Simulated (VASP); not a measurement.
## Al15N15O (a cell with a defect): single point with PBE

The system is Al15N15O (a cell with a defect).

```
Al O N
1.0
     6.25951    0.00000    0.00000
    -3.12976    5.42090    0.00000
     0.00000    0.00000   10.03481
Al O N
15 1 15
Direct
  0.32884 0.17139 0.25187
  0.32845 0.17156 0.75105
  0.16422 0.33576 0.99971
  0.34616 0.68159 0.24489
  0.18177 0.85055 0.50252
  0.32993 0.65741 0.74989
  0.16832 0.83624 0.00086
  0.81841 0.15408 0.24463
  0.64971 0.31821 0.50236
  0.84255 0.16996 0.75001
  0.66375 0.33182 0.00083
  0.83600 0.66444 0.24706
  0.68913 0.81118 0.51667
  0.83960 0.66035 0.75306
  0.66825 0.83166 0.99484
  0.32955 0.17056 0.43580
  0.16198 0.33794 0.19872
  0.33095 0.16895 0.94325
  0.16736 0.33261 0.69717
  0.42862 0.79866 0.42496
  0.16915 0.83812 0.19083
  0.33209 0.67068 0.94262
  0.17332 0.83521 0.68896
  0.70074 0.07089 0.42435
  0.66210 0.33143 0.19077
  0.82910 0.16779 0.94269
  0.66473 0.32632 0.68887
  0.84721 0.65288 0.43961
  0.67337 0.82686 0.18245
  0.83501 0.66487 0.94038
  0.67297 0.82672 0.69870
```

```
Program             : VASP 6.6.1
Task                : single point
Functional          : PBE
Potentials or basis : VASP PAW PBE potentials, release 64 (Al, O, N)
Cutoff              : 520 eV
k mesh              : 1 × 1 × 1, shifted
Occupations         : gaussian, width 0.01 eV
Spin                : no spin polarisation
```

| Property | Result |
| --- | --- |
| Pressure | 0.1 GPa |
| Largest force | 0.266 eV/Å |
| Band gap on the k mesh | 2.56 eV |

Forces in eV/Å, atoms in the order of the input:
```
Al   0.074 -0.044 -0.020
Al   0.108 -0.064  0.045
Al  -0.107  0.058 -0.007
Al   0.104 -0.123 -0.047
Al  -0.177  0.018  0.005
Al   0.092 -0.098  0.015
Al  -0.112  0.081 -0.015
Al   0.154 -0.036 -0.052
Al  -0.105  0.135  0.013
Al   0.132 -0.038  0.005
Al  -0.130  0.047 -0.012
Al   0.107 -0.062  0.036
Al   0.134 -0.077  0.099
Al   0.144 -0.096 -0.013
Al  -0.135  0.073  0.029
O    0.138 -0.080 -0.003
N   -0.198  0.127  0.008
N    0.176 -0.097  0.034
N   -0.234  0.125 -0.019
N   -0.026 -0.103 -0.072
N   -0.179  0.077  0.025
N    0.194 -0.098 -0.021
N   -0.149  0.059  0.042
N    0.078  0.089  0.016
N   -0.152  0.102  0.026
N    0.194 -0.113 -0.022
N   -0.130  0.119  0.043
N    0.064 -0.033  0.012
N   -0.131  0.063 -0.049
N    0.210 -0.109  0.014
N   -0.136  0.098 -0.116
```

Stress tensor (GPa, compression positive):
```
-0.17 -2.74  0.91
-2.74 -3.33 -0.52
 0.91 -0.52  3.89
```

Levels at points of the mesh, in eV from the valence-band top:
```csv
k point,band 60,band 61,band 62,band 63,band 64,band 65,band 66,band 67
"(0.25, 0.25, 0.25)",-1.26,-1.16,-1.05,-0.02,2.56,4.86,5.00,5.13
```

It took 3 min on 1 thread of Intel(R) Xeon(R) 6975P-C (Granite Rapids), on a shared host, peak memory 0.48 GiB.

Caveat: the k points lie up to 0.58 Å⁻¹ apart.
